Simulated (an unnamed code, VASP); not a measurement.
**Ge13H7 in VASP and in the unnamed code**

The input INCAR:

```
SYSTEM = Ge13H7
ALGO = Normal
EDIFF = 1E-6
ENCUT = 520
GGA = PE
ISIF = 2
ISMEAR = -1
LASPH = .TRUE.
LCHARG = .FALSE.
LREAL = Auto
LWAVE = .FALSE.
NBANDS = 110
NELM = 100
PREC = Accurate
SIGMA = 0.2585
```

KPOINTS

```
k-points
0
G
  4 3 3
  0 0 0
```

Contents of POSCAR:

```
Ge13H7
1.0
    6.8906340000      0.2594100000      0.1123140000
    0.2594100000      7.1389950000      0.0092880000
    0.1123140000      0.0092880000      7.2079550000
H Ge
7 13
Direct
    0.0310168082      0.6958008861      0.6137365697
    0.3212188803      0.0796689366      0.9570356748
    0.9107564511      0.6751977368      0.5943644537
    0.6555480616      0.9061579965      0.0044602611
    0.5007888219      0.5847221412      0.8747363460
    0.5499681103      0.1259448316      0.4532728883
    0.7597586298      0.8155443264      0.9641768924
    0.1010699051      0.3340446847      0.9658015310
    0.5319750679      0.1980946149      0.0131140100
    0.0915353736      0.3044277800      0.5117573466
    0.9926534256      0.5613368095      0.2429599043
    0.5680955005      0.7499293523      0.3464231403
    0.7130761002      0.8365331253      0.7486684583
    0.7239396414      0.5014930350      0.9610808606
    0.1338140224      0.8952571616      0.1105937471
    0.7366436040      0.2629057790      0.3909338375
    0.9900905012      0.9638060791      0.4116284057
    0.4249957309      0.3131819784      0.6221992274
    0.3501509945      0.5242929735      0.2069297501
    0.3537336328      0.7413361144      0.6796359546
```

Input for the unnamed code:

```yaml
crystal:
  lattice:
    - [6.890634, 0.25941, 0.112314]
    - [0.25941, 7.138995, 0.009288]
    - [0.112314, 0.009288, 7.207955]
  atoms:
    - { symbol: H, position: [0.0310168082, 0.6958008861, 0.6137365697] }
    - { symbol: H, position: [0.3212188803, 0.0796689366, 0.9570356748] }
    - { symbol: H, position: [0.9107564511, 0.6751977368, 0.5943644537] }
    - { symbol: H, position: [0.6555480616, 0.9061579965, 0.0044602611] }
    - { symbol: H, position: [0.5007888219, 0.5847221412, 0.874736346] }
    - { symbol: H, position: [0.5499681103, 0.1259448316, 0.4532728883] }
    - { symbol: H, position: [0.7597586298, 0.8155443264, 0.9641768924] }
    - { symbol: Ge, position: [0.1010699051, 0.3340446847, 0.965801531] }
    - { symbol: Ge, position: [0.5319750679, 0.1980946149, 0.01311401] }
    - { symbol: Ge, position: [0.0915353736, 0.30442778, 0.5117573466] }
    - { symbol: Ge, position: [0.9926534256, 0.5613368095, 0.2429599043] }
    - { symbol: Ge, position: [0.5680955005, 0.7499293523, 0.3464231403] }
    - { symbol: Ge, position: [0.7130761002, 0.8365331253, 0.7486684583] }
    - { symbol: Ge, position: [0.7239396414, 0.501493035, 0.9610808606] }
    - { symbol: Ge, position: [0.1338140224, 0.8952571616, 0.1105937471] }
    - { symbol: Ge, position: [0.736643604, 0.262905779, 0.3909338375] }
    - { symbol: Ge, position: [0.9900905012, 0.9638060791, 0.4116284057] }
    - { symbol: Ge, position: [0.4249957309, 0.3131819784, 0.6221992274] }
    - { symbol: Ge, position: [0.3501509945, 0.5242929735, 0.2069297501] }
    - { symbol: Ge, position: [0.3537336328, 0.7413361144, 0.6796359546] }
basis:
  ecutwfc: 420
kpoints:
  mp_grid: { grid: [4, 3, 3] }
hamiltonian:
  xc: pbe
scf:
  occupations: { method: fermi_dirac, width: 0.2585 }
output:
  forces: true
  stress: true
  eigenvalues: true
  populations: true
  write_density: true
  write_potential: true
  elf: true
  volumetric_format: npy
```

Alike in both runs: task single point; functional PBE; k mesh 4 × 3 × 3; occupations fermi-dirac, width 0.2585 eV; no spin polarisation.

```csv
,VASP,unnamed code
version,VASP 6.6.1,unnamed code
potentials or method,"VASP PAW PBE potentials, release 64 (H, Ge_d)","scalar-relativistic, plane waves, PAW"
plane-wave cutoff (eV),520,420
valence electrons in the cell,189,189
```

|  | VASP | unnamed code | unnamed code less VASP |
| --- | --- | --- | --- |
| gap on the k mesh at the Fermi level (eV) | none | none | - |
| rms of the force components (eV/Å) | 0.606 | 0.607 | +0.0009 |

Atom by atom the forces differ by 0.003 eV/Å (rms over components). A gap of «none» marks a metal or a gap that the smearing closes.

Cost of the runs:

|  | VASP | unnamed code |
| --- | --- | --- |
| wall time | not given | 62 s |
| run on | 1 core | 2 threads |
| processor | Intel Xeon 8259CL | Arm Neoverse V2 |
| launch command | `mpirun -np 1 vasp_std > vasp.out` | `dft run input.yaml --threads 2 --pin off --max-ram 5120MiB --backend cpu --events-out ev --progress --plain --runs-dir out` |

Each run was timed once on a shared host, so it is rough. A run may also have computed things that aren't shown. The unnamed code was a development build. These times show the scale of the cost.
